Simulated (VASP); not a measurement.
# Fe (Im-3m) in VASP: notebook

The runs below take Fe through single point, with PBE.

Everything below comes from runs of VASP 6.6.1. Logs are shortened: lines on timing, memory, paths and dates and some standing lists are left out, and cuts for length are marked.

## (1) The cell of the first run

The structure is cubic, space group Im-3m (No. 229). Conventional cell: a = 2.762 Å, b = 2.762 Å, c = 2.762 Å, α = 90.00°, β = 90.00°, γ = 90.00°. Within 3.2 Å of Fe (site symmetry m-3m) lie 14 Fe at 2.39 to 2.76 Å.

## (2) Single point, PBE

INCAR reads:

```
ALGO = Normal ; EDIFF = 1E-6
ENCUT = 600 ; GGA = PE
GGA_COMPAT = F ; ISIF = 2
ISMEAR = 1 ; LASPH = T
LCHARG = F ; LREAL = F
LWAVE = F ; NBANDS = 10
NELM = 120 ; PREC = Accurate
SIGMA = 0.2
```

KPOINTS reads:

```
k-points
0
Gamma
  16 16 16
```

POSCAR reads:

```
Fe
1.0
   -1.3807996972      1.3807996972      1.3807996972
    1.3807996972     -1.3807996972      1.3807996972
    1.3807996972      1.3807996972     -1.3807996972
Fe
1
Direct
    0.0000000000      0.0000000000      0.0000000000
```

Potentials or basis: VASP PAW PBE potentials, release 64 (Fe).

The run is started by

```sh
$ cat potpaw_PBE.64/Fe/POTCAR > POTCAR
$ mpirun -np 1 vasp_std > vasp.out
```

OUTCAR:

```text
EDIFF = 1E-6
   ENCUT = 600
   GGA = PE
   ISIF = 2
   ISMEAR = 1
   LASPH = T
   LREAL = F
   NELM = 120
   PREC = Accurate

 ion  position               nearest neighbor table
   1  0.000  0.000  0.000-

  LATTYP: Found a body centered cubic cell.
 ALAT       =     2.7615993944

  Lattice vectors:

 A1 = (  -1.3807996972,   1.3807996972,   1.3807996972)
 A2 = (   1.3807996972,  -1.3807996972,   1.3807996972)
 A3 = (   1.3807996972,   1.3807996972,  -1.3807996972)

Analysis of symmetry for initial positions (statically):
=====================================================================
 Subroutine PRICEL returns:
 Original cell was already a primitive cell.

 Routine SETGRP: Setting up the symmetry group for a
 body centered cubic supercell.

 Subroutine GETGRP returns: Found 48 space group operations
 (whereof 48 operations were pure point group operations)
 out of a pool of 48 trial point group operations.

The static configuration has the point symmetry O_h .

Analysis of symmetry for dynamics (positions and initial velocities):
=====================================================================
 Subroutine PRICEL returns:
 Original cell was already a primitive cell.

 Routine SETGRP: Setting up the symmetry group for a
 body centered cubic supercell.

 Subroutine GETGRP returns: Found 48 space group operations
 (whereof 48 operations were pure point group operations)
 out of a pool of 48 trial point group operations.

The dynamic configuration has the point symmetry O_h .

 Subroutine INISYM returns: Found 48 space group operations
 (whereof 48 operations are pure point group operations),
 and found     1 'primitive' translations

----------------------------------------------------------------------------------------

                                     Primitive cell

  volume of cell :      10.5306

  direct lattice vectors                    reciprocal lattice vectors
    -1.380799697  1.380799697  1.380799697     0.000000000  0.362109002  0.362109002
     1.380799697 -1.380799697  1.380799697     0.362109002  0.000000000  0.362109002
     1.380799697  1.380799697 -1.380799697     0.362109002  0.362109002  0.000000000

  length of vectors
     2.391615231  2.391615231  2.391615231     0.512099461  0.512099461  0.512099461

  position of ions in fractional coordinates (direct lattice)
     0.000000000  0.000000000  0.000000000

  ion indices of the primitive-cell ions
   primitive index   ion index
                 1           1

----------------------------------------------------------------------------------------

 KPOINTS: k-points

Automatic generation of k-mesh.
 Grid dimensions read from file:
 generate k-points for:   16   16   16

 Generating k-lattice:

  Cartesian coordinates                     Fractional coordinates (reciprocal lattice)
     0.000000000  0.022631813  0.022631813     0.062500000  0.000000000  0.000000000
     0.022631813  0.000000000  0.022631813     0.000000000  0.062500000  0.000000000
     0.022631813  0.022631813  0.000000000     0.000000000  0.000000000  0.062500000

  Length of vectors
     0.032006216  0.032006216  0.032006216

  Shift w.r.t. Gamma in fractional coordinates (k-lattice)
     0.000000000  0.000000000  0.000000000

 Subroutine IBZKPT returns following result:
 ===========================================

 Found    145 irreducible k-points:

 Following reciprocal coordinates:
            Coordinates               Weight
  0.000000  0.000000  0.000000      1.000000
  0.062500  0.000000  0.000000     12.000000
  0.125000  0.000000  0.000000     12.000000
  0.187500  0.000000  0.000000     12.000000
  0.250000  0.000000  0.000000     12.000000
  0.312500  0.000000  0.000000     12.000000
[... 16 lines left out ...]
  0.187500  0.187500  0.000000     24.000000
  0.250000  0.187500 -0.000000     48.000000
 [... further k-points ...]
   k-points           NKPTS =    145   k-points in BZ     NKDIM =    145   number of bands    NBANDS=     10
   number of dos      NEDOS =    301   number of ions     NIONS =      1
   total plane-waves  NPLWV =   8000
   dimension x,y,z NGX =    20 NGY =   20 NGZ =   20
   dimension x,y,z NGXF=    40 NGYF=   40 NGZF=   40
   ions per type =               1
   NGX,Y,Z   is equivalent  to a cutoff of  13.90, 13.90, 13.90 a.u.
   NGXF,Y,Z  is equivalent  to a cutoff of  27.80, 27.80, 27.80 a.u.
 SYSTEM =  unknown system
   PREC   = accura    normal or accurate (medium, high low for compatibility)
   ISTART =      0    job   : 0-new  1-cont  2-samecut
   ICHARG =      2    charge: 1-file 2-atom 10-const
   ISPIN  =      1    spin polarized calculation?
   LNONCOLLINEAR =      F non collinear calculations
   LSORBIT =      F    spin-orbit coupling
   LASPH  =      T    aspherical Exc in radial PAW
   ENCUT  =  600.0 eV  44.10 Ry    6.64 a.u.   4.78  4.78  4.78*2*pi/ulx,y,z
   NELM   =    120;   NELMIN=  2; NELMDL= -5     # of ELM steps
   EDIFF  = 0.1E-05   stopping-criterion for ELM
   LREAL  =      F    real-space projection
   EDIFFG = 0.1E-04   stopping-criterion for IOM
   NSW    =      0    number of steps for IOM
   IBRION =     -1    ionic relax: 0-MD 1-quasi-New 2-CG
   NFREE  =      0    steps in history (QN), initial steepest desc. (CG)
   ISIF   =      2    stress and relaxation
   ISYM   =      2    0-nonsym 1-usesym 2-fastsym
   POTIM  = 0.5000    time-step for ionic-motion
   TEBEG  =    0.0;   TEEND  =   0.0 temperature during run
   PSTRESS=    0.0 pullay stress
   NELECT =       8.0000    total number of electrons
   NUPDOWN=      -1.0000    fix difference up-down
   EMIN   =  10.00;   EMAX   =-10.00  energy-range for DOS
   EFERMI =   0.00;   METHOD = LEGACY
   ISMEAR =     1;   SIGMA  =   0.20  broadening in eV -4-tet -1-fermi 0-gaus
   EFERMI_NEDOS =   21; number of points for ismear=-14 and -15
   IALGO  =     38    algorithm
   IMIX   =      4    mixing-type and parameters
     AMIX     =   0.40;   BMIX     =  1.00
     AMIX_MAG =   1.60;   BMIX_MAG =  1.00
  volume/ion in A,a.u.               =      10.53        71.06
  Fermi-wavevector in a.u.,A,eV,Ry     =   1.493783  2.822840 30.359868  2.231387
  Thomas-Fermi vector in A             =   2.606139
   LORBIT       =      0    0 simple, 1 ext, 2 COOP (PROOUT), +10 PAW based schemes
   GGA     = PE    functional components
   LHFCALC =     F    Hartree Fock is set to
   AEXX    =    0.0000 exact exchange contribution
   IVDW    =     0    specifies the selected vdW correction
   LEPSILON=     F    determine dielectric tensor
   LRPA    =     F    only Hartree local field effects (RPA)
 non-spin polarized calculation
 Methfessel and Paxton  Order N= 1 SIGMA  =   0.20
  energy-cutoff  :      600.00
  volume of cell :       10.53
 maximum number of plane-waves:       370
   NGX =  9   NGY =  9   NGZ =  9

 number of electron       7.9999995 magnetization

 Free energy of the ion-electron system (eV)
  ---------------------------------------------------
  ext. energy  EPLUGINS =         0.00000000
  ---------------------------------------------------
  free energy    TOTEN  =        -7.76238556 eV

  energy without entropy =       -7.76119442  energy(sigma->0) =       -7.76198852

 E-fermi :   6.6954     XC(G=0): -13.5955

 val. band max:        6.6932209602   @ k =   0.3125   0.1875   0.0625
 cond. band min:       6.6975378218   @ k =   0.1250   0.0625  -0.0000
 fundamental gap:      0.0043168616
 Fermi energy:         6.6954109036

 k-point     1 :       0.0000    0.0000    0.0000
  band No.  band energies     occupation
      1      -2.1797      2.00000
      2       4.9074      2.00000
      3       4.9074      2.00000
      4       4.9074      2.00000
      5       6.6393      1.45441
      6       6.6393      1.45440
      7      32.3107      0.00000
      8      32.3107      0.00000
      9      32.3107      0.00000
     10      38.0639      0.00000

 k-point     2 :       0.0625    0.0000    0.0000
  band No.  band energies     occupation
      1      -2.0074      2.00000
      2       4.8540      2.00000
      3       4.9010      2.00000
      4       5.0074      2.00000
      5       6.5834      1.80259
      6       6.6437      1.42182
      7      31.3502      0.00000
      8      32.1061      0.00000
      9      32.2512      0.00000
     10      37.5479      0.00000

 k-point     3 :       0.1250    0.0000    0.0000
  band No.  band energies     occupation
      1      -1.5044      2.00000
      2       4.7040      2.00000
      3       4.8646      2.00000
      4       5.2983      2.00000
      5       6.4585      2.07040
      6       6.6581      1.31011
      7      29.1596      0.00000
      8      31.3517      0.00000
      9      32.1032      0.00000
     10      36.7990      0.00000

 k-point     4 :       0.1875    0.0000    0.0000
  band No.  band energies     occupation
      1      -0.7193      2.00000
      2       4.4849      2.00000
      3       4.7731      2.00000
      4       5.7520      2.00000
      5       6.3649      2.04132
      6       6.6854      1.08458
      7      26.4438      0.00000
      8      30.0973      0.00000
      9      31.9254      0.00000
     10      34.6238      0.00000
[... 222 lines left out ...]
 k-point    22 :       0.4375    0.1250   -0.0000
  band No.  band energies     occupation
      1       2.1566      2.00000
      2       3.6694      2.00000
      3       5.5553      2.00000
      4       6.5778      1.82913
      5       7.2249     -0.00117
      6       9.7299     -0.00000
      7      15.2510      0.00000
      8      23.2118      0.00000
      9      27.2330      0.00000
     10      33.0488      0.00000

 k-point    23 :       0.1875    0.1875    0.0000
  band No.  band energies     occupation
      1       1.5336      2.00000
      2       4.0370      2.00000
      3       4.2391      2.00000
      4       6.2616      2.00892
      5       6.9012     -0.05574
      6       7.5810     -0.00000
      7      22.2860      0.00000
      8      23.3407      0.00000
      9      29.3652      0.00000
     10      33.4914      0.00000

 k-point    24 :       0.2500    0.1875   -0.0000
  band No.  band energies     occupation
      1       2.2316      2.00000
      2       3.8333      2.00000
      3       4.3104      2.00000
      4       6.3630      2.04047
      5       6.9753     -0.06360
      6       8.5499     -0.00000
      7      19.8852      0.00000
      8      22.0156      0.00000
      9      28.3068      0.00000
     10      33.7181      0.00000

 [... further k-points ...]

------------------------ aborting loop because EDIFF is reached ----------------------------------------

  FORCE on cell =-STRESS in cart. coord.  units (eV):
  Direction    XX          YY          ZZ          XY          YZ          ZX
  --------------------------------------------------------------------------------------
  -------------------------------------------------------------------------------------
  Total       -0.1126497     -0.1126497     -0.1126497     -0.0000000     -0.0000000     -0.0000000
  in kB      -17.1391178    -17.1391178    -17.1391178     -0.0000000     -0.0000000     -0.0000000
  external PRESSURE =     -17.1391178 kB  Pullay stress =       0.0000000 kB

 VOLUME and BASIS-vectors are now :
 -----------------------------------------------------------------------------
  energy-cutoff  :      600.00
  volume of cell :       10.53
      direct lattice vectors                 reciprocal lattice vectors
    -1.380799697  1.380799697  1.380799697     0.000000000  0.362109002  0.362109002
     1.380799697 -1.380799697  1.380799697     0.362109002  0.000000000  0.362109002
     1.380799697  1.380799697 -1.380799697     0.362109002  0.362109002  0.000000000

 POSITION                                       TOTAL-FORCE (eV/Angst)
 -----------------------------------------------------------------------------------
      0.00000      0.00000      0.00000         0.000000      0.000000      0.000000
 -----------------------------------------------------------------------------------
    total drift:                                0.000000      0.000000      0.000000

  FREE ENERGIE OF THE ION-ELECTRON SYSTEM (eV)
  ---------------------------------------------------
  free  energy   TOTEN  =        -7.7623855608 eV

  energy  without entropy=       -7.7611944245  energy(sigma->0) =       -7.76198852
```

It took 13 s on 1 thread of Intel Xeon Platinum 8375C at 2.90GHz (Ice Lake), shared host; peak memory 0.14 GiB.

Results:

| Property | Result |
| --- | --- |
| Free energy | -7.7624 eV |
| Pressure | -1.7 GPa |
| Band gap on the k mesh | zero (bands 4 and 5 overlap by 2.03 eV) |

Levels at points of the mesh, in eV from the Fermi level:
| k point | band 1 | band 2 | band 3 | band 4 | band 5 | band 6 | band 7 | band 8 | band 9 |
| --- | --- | --- | --- | --- | --- | --- | --- | --- | --- |
| (0.00, 0.00, 0.00) | -8.88 | -1.79 | -1.79 | -1.79 | -0.06 | -0.06 | 25.62 | 25.62 | 25.62 |
| (0.50, 0.00, 0.00) | -4.89 | -3.08 | -0.08 | 0.19 | 0.49 | 1.34 | 8.52 | 18.97 | 21.65 |
| (0.50, 0.50, 0.50) | -4.64 | -4.64 | 1.02 | 1.02 | 1.02 | 10.55 | 10.55 | 10.55 | 16.79 |

Caveat: the run has no spin polarisation. Spin polarisation is off, so any magnetic state and its effect on volume and gap are missing.

## (3) Single point, PBE

INCAR reads:

```
PREC     = Accurate       # precision mode
ENCUT    = 600            # plane-wave cutoff, eV
EDIFF    = 1E-6           # SCF threshold, eV
ISMEAR   = 1              # smearing method
SIGMA    = 0.6            # smearing width, eV
LREAL    = F              # projectors in reciprocal space
LASPH    = T              # aspherical terms in the spheres
NELM     = 120            # most SCF steps
ALGO     = Normal         # electronic algorithm
ISIF     = 2              # what is computed and relaxed
LWAVE    = F              # write WAVECAR
LCHARG   = F              # write CHGCAR
GGA      = PE             # functional
NBANDS   = 10             # bands
GGA_COMPAT= F
```

KPOINTS reads:

```
Automatic mesh
0
Gamma
  16 16 16
```

POSCAR is that of step 2.

Potentials or basis: VASP PAW PBE potentials, release 64 (Fe).

The run is started by

```sh
$ cat potpaw_PBE.64/Fe/POTCAR > POTCAR
$ mpirun -np 1 vasp_std > vasp.out
```

Run time: 11 s. Hardware: 1 thread of Intel Xeon Platinum 8375C at 2.90GHz (Ice Lake), shared host; peak memory 0.13 GiB.

The run converged. Its results:

- Free energy: -7.7930 eV
- Pressure: -0.2 GPa
- Band gap on the k mesh: zero (bands 4 and 5 overlap by 2.03 eV)

Levels at points of the mesh, in eV from the Fermi level:
| k point | band 1 | band 2 | band 3 | band 4 | band 5 | band 6 | band 7 | band 8 | band 9 |
| --- | --- | --- | --- | --- | --- | --- | --- | --- | --- |
| (0.00, 0.00, 0.00) | -8.87 | -1.77 | -1.77 | -1.77 | -0.03 | -0.03 | 25.62 | 25.62 | 25.62 |
| (0.50, 0.00, 0.00) | -4.87 | -3.06 | -0.05 | 0.22 | 0.50 | 1.36 | 8.54 | 18.98 | 21.66 |
| (0.50, 0.50, 0.50) | -4.62 | -4.62 | 1.04 | 1.04 | 1.04 | 10.56 | 10.56 | 10.56 | 16.81 |

Caveat: so wide a smearing shifts energies and pressures; the run has no spin polarisation. Spin polarisation is off, so any magnetic state and its effect on volume and gap are missing.

## (4) Single point, PBE

INCAR reads:

```
ALGO = Normal
EDIFF = 1E-6
ENCUT = 600
GGA = PE
GGA_COMPAT = False
ISIF = 2
ISMEAR = -1
LASPH = True
LCHARG = False
LREAL = False
LWAVE = False
NBANDS = 10
NELM = 120
PREC = Accurate
SIGMA = 0.1
```

KPOINTS reads:

```
k-points
0
Gamma
  17 17 17
```

POSCAR is that of step 3.

The run is started by

```sh
$ cat potpaw_PBE.64/Fe/POTCAR > POTCAR
$ mpirun -np 1 vasp_std > vasp.out
```

Run time: 12 s. Hardware: 1 thread of Intel Xeon Platinum 8375C at 2.90GHz (Ice Lake), shared host; peak memory 0.14 GiB.

The run converged. Its results:

```
Free energy            : -7.8174 eV
Pressure               : -0.5 GPa
Band gap on the k mesh : zero (bands 4 and 5 overlap by 2.00 eV)
```

Levels at points of the mesh, in eV from the Fermi level:
| k point | band 1 | band 2 | band 3 | band 4 | band 5 | band 6 | band 7 | band 8 | band 9 |
| --- | --- | --- | --- | --- | --- | --- | --- | --- | --- |
| (0.00, 0.00, 0.00) | -8.87 | -1.77 | -1.77 | -1.77 | -0.04 | -0.04 | 25.62 | 25.62 | 25.62 |

Caveat: the run has no spin polarisation. Spin polarisation is off, so any magnetic state and its effect on volume and gap are missing.

## (5) Single point, PBE

INCAR reads:

```
PREC = Accurate
ENCUT = 600
EDIFF = 1E-6
ISMEAR = -1
SIGMA = 0.1
LREAL = False
LASPH = True
NELM = 120
ALGO = Normal
ISIF = 2
LWAVE = False
LCHARG = False
GGA = PE
NBANDS = 10
GGA_COMPAT = False
```

KPOINTS reads:

```
regular mesh
0
Gamma
  23 23 23
```

POSCAR is that of step 4.

The run is started by

```sh
$ cat potpaw_PBE.64/Fe/POTCAR > POTCAR
$ mpirun -np 1 vasp_std > vasp.out
```

Wall time 32 s (1 thread of Intel Xeon Platinum 8375C at 2.90GHz (Ice Lake), shared host); peak memory 0.16 GiB.

The run converged. Its results:

```yaml
Free_energy: -7.8174 eV
Pressure: -0.5 GPa
Band_gap_on_the_k_mesh: zero (bands 4 and 5 overlap by 2.04 eV)
```

Levels at points of the mesh, in eV from the Fermi level:
| k point | band 1 | band 2 | band 3 | band 4 | band 5 | band 6 | band 7 | band 8 | band 9 |
| --- | --- | --- | --- | --- | --- | --- | --- | --- | --- |
| (0.00, 0.00, 0.00) | -8.87 | -1.77 | -1.77 | -1.77 | -0.04 | -0.04 | 25.62 | 25.62 | 25.62 |

Caveat: the run has no spin polarisation. Spin polarisation is off, so any magnetic state and its effect on volume and gap are missing.

## (6) Summary

```tsv
k mesh	smearing	gap on the mesh (eV)	pressure (GPa)
16 × 16 × 16	methfessel-paxton 0.2 eV	none	-1.7
16 × 16 × 16	methfessel-paxton 0.6 eV	none	-0.2
17 × 17 × 17	fermi-dirac 0.1 eV	none	-0.5
23 × 23 × 23	fermi-dirac 0.1 eV	none	-0.5
```

Alike in all rows: task single point; level PBE; potentials or basis VASP PAW PBE potentials, release 64 (Fe); no spin polarisation; cell as given; cutoff (eV) 600.

Caveats: the run has no spin polarisation; so wide a smearing shifts energies and pressures (at least some runs).

Total energies depend on the potentials used, so only differences within one code and one set of settings carry meaning.
